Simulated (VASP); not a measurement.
Input of a VASP 6.6.1 run:

INCAR

```
  PREC = Accurate
  ENCUT = 520
  EDIFF = 1E-6
  ISMEAR = -1
  SIGMA = 0.05
  LREAL = F
  LASPH = T
  NELM = 150
  ALGO = Normal
  ISIF = 2
  LWAVE = F
  LCHARG = F
  ISPIN = 2
  MAGMOM = 1 1
  LORBIT = 11
  LMAXMIX = 4
  GGA = RP
  NBANDS = 23
```

Contents of KPOINTS:

```
regular mesh
0
Gamma
  20 20 11
```

File POSCAR:

```
Ti
1.0
    2.8861641537      0.0000000000      0.0000000000
   -1.4430820769      2.4994914766      0.0000000000
    0.0000000000      0.0000000000      4.5665492865
Ti
2
Direct
    0.3333333333      0.6666666667      0.2500000000
    0.6666666667      0.3333333333      0.7500000000
```

Potentials or basis: VASP PAW PBE potentials, release 64 (Ti_sv).

Command:

```bash
$ cat potpaw_PBE.64/Ti_sv/POTCAR > POTCAR
$ mpirun -np 1 vasp_std > vasp.out
```

(1) Estimate the net moment.

(2) Estimate the pressure.

(3) What does it give for the band gap on the k mesh?

Answers

(1) 0.00 μB per cell.

(2) 9.8 GPa.

(3) zero (filled and empty bands overlap).

Caveat: the cell stands under pressure; the PAW data sets were made with another functional, which shifts forces and pressure a little.

Cost: the RPBE single point behind this (2 atoms in its input) took 3 min of wall time on one MPI rank of Intel Xeon Platinum 8488C (Sapphire Rapids). The host was shared with other jobs.
